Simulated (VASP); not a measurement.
# Mg2BeS5 (P3m1) in VASP: single point with PBE

Aim: the single point of Mg2BeS5 with PBE.

Program: VASP 6.6.1. These are calculated values, not measurements. Logs are shortened: lines on timing, memory, paths and dates and some standing lists are left out, and cuts for length are marked.

**1. The cell of the first run**

The structure is trigonal, space group P3m1 (No. 156). Conventional cell: a = 3.817 Å, b = 3.817 Å, c = 12.507 Å, α = 90.00°, β = 90.00°, γ = 120.00°. Within 3.3 Å of Mg (site symmetry 3m) lie 6 S at 2.47 to 2.88 Å and 1 Be at 2.77 Å. Mg (site symmetry 3m) has 6 S at 2.52 to 2.57 Å within 3.3 Å. Be (site symmetry 3m) has 4 S at 1.92 to 2.38 Å within 2.5 Å. Within 2.7 Å of S (site symmetry 3m) lie 1 S at 2.03 Å and 3 Mg at 2.52 Å. Within 2.5 Å of S (site symmetry 3m) lie 1 Be at 1.92 Å and 1 S at 2.03 Å. S (site symmetry 3m) has 3 Be at 2.38 Å and 3 Mg at 2.88 Å within 3.1 Å. Within 2.8 Å of S (site symmetry 3m) lie 1 S at 2.14 Å and 3 Mg at 2.47 Å. Within 2.8 Å of S (site symmetry 3m) lie 1 S at 2.14 Å and 3 Mg at 2.57 Å.

**2. Single point, PBE**

INCAR

```
SYSTEM = Mg2BeS5
PREC = Accurate ; ENCUT = 600
EDIFF = 1E-6 ; ISMEAR = 0
SIGMA = 0.2 ; LREAL = .FALSE.
LASPH = .TRUE. ; NELM = 120
ALGO = Normal ; ISIF = 2
LWAVE = .FALSE. ; LCHARG = .FALSE.
GGA = PE ; NBANDS = 28
GGA_COMPAT = .FALSE.
```

KPOINTS

```
Automatic mesh
0
G
  5 5 2
  0 0 0
```

POSCAR

```
Mg2BeS5
1.0
    3.8166530176      0.0000000000      0.0000000000
   -1.9083265088      3.3053184707      0.0000000000
    0.0000000000      0.0000000000     12.5070950273
Mg Be S
2 1 5
Direct
    0.0000000000      0.0000000000      0.1514139225
    0.3333333333      0.6666666667      0.5164931052
    0.0000000000      0.0000000000      0.9303121121
    0.0000000000      0.0000000000      0.6147837876
    0.0000000000      0.0000000000      0.7769957845
    0.3333333333      0.6666666667      0.0029106142
    0.6666666667      0.3333333333      0.2406022736
    0.6666666667      0.3333333333      0.4114884003
```

Potentials or basis: VASP PAW PBE potentials, release 64 (Mg, Be, S).

On the command line:

```bash
> cat potpaw_PBE.64/Mg/POTCAR potpaw_PBE.64/Be/POTCAR potpaw_PBE.64/S/POTCAR > POTCAR
> mpirun -np 1 vasp_std > vasp.out
```

OUTCAR:

```text
SYSTEM = Mg2BeS5
   PREC = Accurate
   ENCUT = 600
   EDIFF = 1E-6
   ISMEAR = 0
   LREAL = .FALSE.
   LASPH = .TRUE.
   NELM = 120
   ISIF = 2
   GGA = PE

 ion  position               nearest neighbor table
   1  0.000  0.000  0.151-   7 2.47   7 2.47   7 2.47   3 2.77   6 2.88   6 2.88   6 2.88
   2  0.333  0.667  0.516-   4 2.52   4 2.52   4 2.52   8 2.57   8 2.57   8 2.57
   3  0.000  0.000  0.930-   5 1.92   6 2.38   6 2.38   6 2.38   1 2.77
   4  0.000  0.000  0.615-   5 2.03   2 2.52   2 2.52   2 2.52
   5  0.000  0.000  0.777-   3 1.92   4 2.03
   6  0.333  0.667  0.003-   3 2.38   3 2.38   3 2.38   1 2.88   1 2.88   1 2.88
   7  0.667  0.333  0.241-   8 2.14   1 2.47   1 2.47   1 2.47
   8  0.667  0.333  0.411-   7 2.14   2 2.57   2 2.57   2 2.57

  LATTYP: Found a hexagonal cell.
 ALAT       =     3.8166530176
 C/A-ratio  =     3.2769798485

  Lattice vectors:

 A1 = (   3.8166530176,   0.0000000000,   0.0000000000)
 A2 = (  -1.9083265088,   3.3053184707,   0.0000000000)
 A3 = (   0.0000000000,   0.0000000000,  12.5070950273)

Analysis of symmetry for initial positions (statically):
=====================================================================
 Subroutine PRICEL returns:
 Original cell was already a primitive cell.

 Routine SETGRP: Setting up the symmetry group for a
 hexagonal supercell.

 Subroutine GETGRP returns: Found  6 space group operations
 (whereof  6 operations were pure point group operations)
 out of a pool of 24 trial point group operations.

The static configuration has the point symmetry C_3v.

Analysis of symmetry for dynamics (positions and initial velocities):
=====================================================================
 Subroutine PRICEL returns:
 Original cell was already a primitive cell.

 Routine SETGRP: Setting up the symmetry group for a
 hexagonal supercell.

 Subroutine GETGRP returns: Found  6 space group operations
 (whereof  6 operations were pure point group operations)
 out of a pool of 24 trial point group operations.

The dynamic configuration has the point symmetry C_3v.

 Subroutine INISYM returns: Found  6 space group operations
 (whereof  6 operations are pure point group operations),
 and found     1 'primitive' translations

----------------------------------------------------------------------------------------

                                     Primitive cell

  volume of cell :     157.7802

  direct lattice vectors                    reciprocal lattice vectors
     3.816653018  0.000000000  0.000000000     0.262009671  0.151271354  0.000000000
    -1.908326509  3.305318471  0.000000000     0.000000000  0.302542708  0.000000000
     0.000000000  0.000000000 12.507095027     0.000000000  0.000000000  0.079954618

  length of vectors
     3.816653018  3.816653018 12.507095027     0.302542708  0.302542708  0.079954618

  position of ions in fractional coordinates (direct lattice)
     0.000000000  0.000000000  0.151413922
     0.333333333  0.666666667  0.516493105
     0.000000000  0.000000000  0.930312112
     0.000000000  0.000000000  0.614783788
     0.000000000  0.000000000  0.776995785
     0.333333333  0.666666667  0.002910614
     0.666666667  0.333333333  0.240602274
     0.666666667  0.333333333  0.411488400

  ion indices of the primitive-cell ions
   primitive index   ion index
                 1           1
                 2           2
                 3           3
                 4           4
                 5           5
                 6           6
                 7           7
                 8           8

----------------------------------------------------------------------------------------

 KPOINTS: Automatic mesh

Automatic generation of k-mesh.
 Grid dimensions read from file:
 generate k-points for:    5    5    2

 Generating k-lattice:

  Cartesian coordinates                     Fractional coordinates (reciprocal lattice)
     0.052401934  0.030254271  0.000000000     0.200000000  0.000000000  0.000000000
     0.000000000  0.060508542  0.000000000     0.000000000  0.200000000  0.000000000
     0.000000000  0.000000000  0.039977309     0.000000000  0.000000000  0.500000000

  Length of vectors
     0.060508542  0.060508542  0.039977309

  Shift w.r.t. Gamma in fractional coordinates (k-lattice)
     0.000000000  0.000000000  0.000000000

 Subroutine IBZKPT returns following result:
 ===========================================

 Found     10 irreducible k-points:

 Following reciprocal coordinates:
            Coordinates               Weight
  0.000000  0.000000  0.000000      1.000000
  0.200000 -0.000000  0.000000      6.000000
  0.400000 -0.000000  0.000000      6.000000
  0.200000  0.200000  0.000000      6.000000
  0.400000  0.200000  0.000000      6.000000
  0.000000  0.000000  0.500000      1.000000
  0.200000 -0.000000  0.500000      6.000000
  0.400000 -0.000000  0.500000      6.000000
  0.200000  0.200000  0.500000      6.000000
  0.400000  0.200000  0.500000      6.000000
   k-points           NKPTS =     10   k-points in BZ     NKDIM =     10   number of bands    NBANDS=     28
   number of dos      NEDOS =    301   number of ions     NIONS =      8
   total plane-waves  NPLWV =  90000
   dimension x,y,z NGX =    30 NGY =   30 NGZ =  100
   dimension x,y,z NGXF=    60 NGYF=   60 NGZF=  200
   ions per type =               2   1   5
   NGX,Y,Z   is equivalent  to a cutoff of  13.07, 13.07, 13.29 a.u.
   NGXF,Y,Z  is equivalent  to a cutoff of  26.13, 26.13, 26.58 a.u.
 SYSTEM =  Mg2BeS5
   PREC   = accura    normal or accurate (medium, high low for compatibility)
   ISTART =      0    job   : 0-new  1-cont  2-samecut
   ICHARG =      2    charge: 1-file 2-atom 10-const
   ISPIN  =      1    spin polarized calculation?
   LNONCOLLINEAR =      F non collinear calculations
   LSORBIT =      F    spin-orbit coupling
   LASPH  =      T    aspherical Exc in radial PAW
   ENCUT  =  600.0 eV  44.10 Ry    6.64 a.u.   7.62  7.62 24.98*2*pi/ulx,y,z
   NELM   =    120;   NELMIN=  2; NELMDL= -5     # of ELM steps
   EDIFF  = 0.1E-05   stopping-criterion for ELM
   LREAL  =      F    real-space projection
   EDIFFG = 0.1E-04   stopping-criterion for IOM
   NSW    =      0    number of steps for IOM
   IBRION =     -1    ionic relax: 0-MD 1-quasi-New 2-CG
   NFREE  =      0    steps in history (QN), initial steepest desc. (CG)
   ISIF   =      2    stress and relaxation
   ISYM   =      2    0-nonsym 1-usesym 2-fastsym
   POTIM  = 0.5000    time-step for ionic-motion
   TEBEG  =    0.0;   TEEND  =   0.0 temperature during run
   PSTRESS=    0.0 pullay stress
   NELECT =      36.0000    total number of electrons
   NUPDOWN=      -1.0000    fix difference up-down
   EMIN   =  10.00;   EMAX   =-10.00  energy-range for DOS
   EFERMI =   0.00;   METHOD = LEGACY
   ISMEAR =     0;   SIGMA  =   0.20  broadening in eV -4-tet -1-fermi 0-gaus
   EFERMI_NEDOS =   21; number of points for ismear=-14 and -15
   IALGO  =     38    algorithm
   IMIX   =      4    mixing-type and parameters
     AMIX     =   0.40;   BMIX     =  1.00
     AMIX_MAG =   1.60;   BMIX_MAG =  1.00
  volume/ion in A,a.u.               =      19.72       133.09
  Fermi-wavevector in a.u.,A,eV,Ry     =   1.000364  1.890414 13.615741  1.000729
  Thomas-Fermi vector in A             =   2.132716
   LORBIT       =      0    0 simple, 1 ext, 2 COOP (PROOUT), +10 PAW based schemes
   GGA     = PE    functional components
   LHFCALC =     F    Hartree Fock is set to
   AEXX    =    0.0000 exact exchange contribution
   IVDW    =     0    specifies the selected vdW correction
   LEPSILON=     F    determine dielectric tensor
   LRPA    =     F    only Hartree local field effects (RPA)
 non-spin polarized calculation
 Gauss-broadening in eV      SIGMA  =   0.20
  energy-cutoff  :      600.00
  volume of cell :      157.78
 maximum number of plane-waves:      5304
   NGX = 15   NGY = 15   NGZ = 49

 number of electron      36.0000004 magnetization

 Free energy of the ion-electron system (eV)
  ---------------------------------------------------
  ext. energy  EPLUGINS =         0.00000000
  ---------------------------------------------------
  free energy    TOTEN  =       -31.77752583 eV

  energy without entropy =      -31.75893783  energy(sigma->0) =      -31.76823183

 E-fermi :   4.3880     XC(G=0):  -9.0289

 val. band max:        4.2619624148   @ k =   0.0000   0.0000   0.0000
 cond. band min:       4.5571124449   @ k =   0.0000   0.0000   0.5000
 fundamental gap:      0.2951500301
 Fermi energy:         4.3880456894

 k-point     1 :       0.0000    0.0000    0.0000
  band No.  band energies     occupation
      1     -11.5830      2.00000
      2     -11.0924      2.00000
      3      -9.7513      2.00000
      4      -8.3984      2.00000
      5      -7.1659      2.00000
      6      -2.7732      2.00000
[... 20 lines left out ...]
     27       9.8755      0.00000
     28       9.8755      0.00000

 k-point     2 :       0.2000   -0.0000    0.0000
  band No.  band energies     occupation
      1     -11.4191      2.00000
      2     -10.9749      2.00000
      3      -9.5153      2.00000
      4      -8.2218      2.00000
      5      -7.0460      2.00000
      6      -2.6797      2.00000
[... 20 lines left out ...]
     27       9.5775      0.00000
     28       9.8641      0.00000

 k-point     3 :       0.4000   -0.0000    0.0000
  band No.  band energies     occupation
      1     -11.1226      2.00000
      2     -10.7770      2.00000
      3      -9.0549      2.00000
      4      -7.8922      2.00000
      5      -6.8632      2.00000
      6      -2.6353      2.00000
[... 182 lines left out ...]
      3      -9.1456      2.00000
      4      -7.9857      2.00000
      5      -6.8707      2.00000
      6      -2.6114      2.00000
[... 20 lines left out ...]
     27       9.5397      0.00000
     28      10.0409      0.00000

 k-point    10 :       0.4000    0.2000    0.5000
  band No.  band energies     occupation
      1     -11.0264      2.00000
      2     -10.7139      2.00000
      3      -8.8966      2.00000
      4      -7.7688      2.00000
      5      -6.8140      2.00000
      6      -2.3198      2.00000
[... 20 lines left out ...]
     27      10.1874      0.00000
     28      11.0616      0.00000

------------------------ aborting loop because EDIFF is reached ----------------------------------------

  FORCE on cell =-STRESS in cart. coord.  units (eV):
  Direction    XX          YY          ZZ          XY          YZ          ZX
  --------------------------------------------------------------------------------------
  -------------------------------------------------------------------------------------
  Total       -0.0468790     -0.0468790     -0.7732271      0.0000000      0.0000000      0.0000000
  in kB       -0.4760325     -0.4760325     -7.8517275      0.0000000      0.0000000      0.0000000
  external PRESSURE =      -2.9345975 kB  Pullay stress =       0.0000000 kB

 VOLUME and BASIS-vectors are now :
 -----------------------------------------------------------------------------
  energy-cutoff  :      600.00
  volume of cell :      157.78
      direct lattice vectors                 reciprocal lattice vectors
     3.816653018  0.000000000  0.000000000     0.262009671  0.151271354  0.000000000
    -1.908326509  3.305318471  0.000000000     0.000000000  0.302542708  0.000000000
     0.000000000  0.000000000 12.507095027     0.000000000  0.000000000  0.079954618

 POSITION                                       TOTAL-FORCE (eV/Angst)
 -----------------------------------------------------------------------------------
      0.00000      0.00000      1.89375        -0.000000      0.000000     -0.086365
     -0.00000      2.20355      6.45983        -0.000000     -0.000000      0.023745
      0.00000      0.00000     11.63550        -0.000000     -0.000000     -0.039789
      0.00000      0.00000      7.68916         0.000000     -0.000000      0.117233
      0.00000      0.00000      9.71796        -0.000000     -0.000000     -0.056469
     -0.00000      2.20355      0.03640        -0.000000     -0.000000      0.026439
      1.90833      1.10177      3.00924        -0.000000      0.000000      0.102289
      1.90833      1.10177      5.14652         0.000000     -0.000000     -0.087083
 -----------------------------------------------------------------------------------
    total drift:                               -0.000000      0.000000      0.000109

  FREE ENERGIE OF THE ION-ELECTRON SYSTEM (eV)
  ---------------------------------------------------
  free  energy   TOTEN  =       -31.7775258290 eV

  energy  without entropy=      -31.7589378309  energy(sigma->0) =      -31.76823183
```

Wall time 85 s (1 thread of Intel Xeon 8481C, shared host); peak memory 0.3 GiB.

What came out:

- Free energy: -31.7775 eV
- Pressure: -0.3 GPa
- Largest force: 0.117 eV/Å
- Band gap on the k mesh: zero (filled and empty bands touch)

Forces in eV/Å, atoms in the order of the input:
```
Mg   0.000  0.000 -0.086
Mg   0.000  0.000  0.024
Be   0.000  0.000 -0.040
S    0.000  0.000  0.117
S    0.000  0.000 -0.056
S    0.000  0.000  0.026
S    0.000  0.000  0.102
S    0.000  0.000 -0.087
```

Caveat: the k points lie up to 0.38 Å⁻¹ apart; semilocal functionals underestimate gaps, and a narrow one can read as zero.

The gap in the log of VASP goes by the Fermi energy; the results here count the filled bands.